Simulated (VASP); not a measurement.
The system is PtF2.

```
CELL_PARAMETERS angstrom
1.79762 -2.41128 0.00000
1.79762 2.41128 0.00000
0.00000 0.00000 4.68935
ATOMIC_POSITIONS crystal
Pt 0.50000 0.50000 0.27975
F 0.74183 0.74183 0.60075
F 0.25817 0.25817 0.60075
```

The cell was built from a structure type or drawn by symmetry, and may not be a known phase.

```yaml
Program: VASP 6.6.1
Task: relaxation of cell and atoms
Functional: PBE
Potentials_or_basis: VASP PAW PBE potentials, release 64 (Pt, F)
Cutoff: 600 eV
k_mesh: 6 × 6 × 4
Occupations: gaussian, width 0.1 eV
Spin: no spin polarisation
```

At the start: pressure 58.7 GPa; volume 13.55 Å³/atom.

Task: How do energy, volume and symmetry change on relaxing?

Result: Over 32 steps the energy falls by 1992.4 meV/atom and the volume is 14.41 Å³/atom (+6.3 %); space group Cmm2 (No. 35, to 0.1 Å) before, Cmmm (No. 65, to 0.1 Å).

The path:
| step | energy change (eV) | largest force (eV/Å) | pressure (GPa) | volume (Å³) |
| --- | --- | --- | --- | --- |
| 1 | 0.0000 | 11.9549 | 58.74 | 40.65 |
| 2 | 0.8477 | 1.6580 | -15.81 | 75.61 |
| 3 | 0.2489 | 0.9427 | -13.77 | 69.30 |
| 4 | -0.1894 | 0.4272 | -12.44 | 64.80 |
| 5 | -1.6740 | 2.0160 | -8.19 | 51.97 |
| 6 | -2.2709 | 2.3044 | 0.73 | 46.13 |
| 7 | -2.2677 | 1.9214 | 7.93 | 44.16 |
| 8 | -2.2919 | 2.1893 | 3.29 | 45.31 |
| 9 | -2.8378 | 1.6274 | -4.71 | 48.01 |
| 10 | -3.0045 | 2.1935 | -7.20 | 49.64 |
| 11 | -3.4936 | 1.2935 | -4.91 | 49.32 |
| 12 | -3.1633 | 10.7805 | 19.52 | 47.29 |
| 13 | -3.8013 | 1.5363 | -0.59 | 48.81 |
| 14 | -3.8352 | 2.7346 | 2.87 | 48.49 |
| 15 | -4.0845 | 3.0752 | -1.75 | 48.88 |
| 16 | -4.1963 | 3.4857 | -6.81 | 49.06 |
| 17 | -4.7045 | 2.7571 | -12.01 | 47.67 |
| 18 | -5.4288 | 1.2480 | -4.33 | 42.90 |
| 19 | -5.4150 | 1.9811 | -12.57 | 44.94 |
| 20 | -5.5213 | 0.9480 | -10.25 | 44.03 |
| 21 | -5.7567 | 1.4435 | 11.84 | 40.60 |
| 22 | -5.7908 | 0.8341 | 5.45 | 41.46 |
| 23 | -5.9378 | 0.4164 | 1.33 | 42.02 |
| 24 | -5.9580 | 0.4364 | -0.62 | 42.31 |
| 25 | -5.9581 | 0.4357 | -0.49 | 42.29 |
| 26 | -5.9685 | 0.0562 | 0.90 | 42.21 |
| 27 | -5.9689 | 0.0905 | 1.30 | 42.18 |
| 28 | -5.9729 | 0.1213 | 0.46 | 42.56 |
| 29 | -5.9748 | 0.1954 | -0.69 | 43.09 |
| 30 | -5.9771 | 0.0803 | -0.11 | 43.20 |
| 31 | -5.9771 | 0.0553 | 0.02 | 43.23 |
| 32 | -5.9772 | 0.0076 | -0.07 | 43.23 |

Final structure:
```
CELL_PARAMETERS angstrom
2.39160 -2.81854 0.00000
2.39160 2.81854 0.00000
0.00000 0.00000 3.20651
ATOMIC_POSITIONS crystal
Pt 0.50000 0.50000 0.16048
F 0.75521 0.75521 0.66038
F 0.24479 0.24479 0.66038
```

Caveat: a cell axis changed by over 15 % at a fixed basis, so the end point is rough.

The PBE cell relaxation behind this (3 atoms in its input) took 7.2 min (wall time) on one MPI rank of AMD EPYC 7R13 (Zen 3). Launch command: `mpirun -np 1 vasp_std > vasp.out`. The host was shared, so the time is rough.
